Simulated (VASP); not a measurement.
Here is a VASP 6.6.1 calculation.

Contents of INCAR:

```
SYSTEM = Sr
  PREC = Accurate
  ENCUT = 500
  EDIFF = 1E-6
  ISMEAR = -1
  SIGMA = 0.1
  LREAL = .False.
  LASPH = .True.
  NELM = 120
  ALGO = Normal
  ISIF = 2
  LWAVE = .False.
  LCHARG = .True.
  LELF = .True.
  LVHAR = .True.
  NBANDS = 11
  GGA_COMPAT = .False.
```

The input KPOINTS:

```
regular mesh
0
Gamma
  10 10 10
  0 0 0
```

The input POSCAR:

```
Sr
1.0
    3.7169223758      0.0000000000      0.0000000000
    0.0000000000      3.7169223758      0.0000000000
    0.0000000000      0.0000000000      3.7169223758
Sr
1
Direct
    0.0000000000      0.0000000000      0.0000000000
```

Potentials or basis: VASP PAW LDA potentials, release 64 (Sr_sv).

Launch:

```bash
$ cat potpaw_LDA.64/Sr_sv/POTCAR > POTCAR
$ mpirun -np 1 vasp_std > vasp.out
```

(1) Estimate the band gap on the k mesh.

(2) What does it give for the pressure?

Answers

(1) zero (bands 5 and 6 overlap by 0.63 eV).

(2) -0.4 GPa.

Timing: the LDA single point behind this took 20 s of wall time on one MPI rank of Intel Xeon 8481C. The host was shared, so the time is rough.
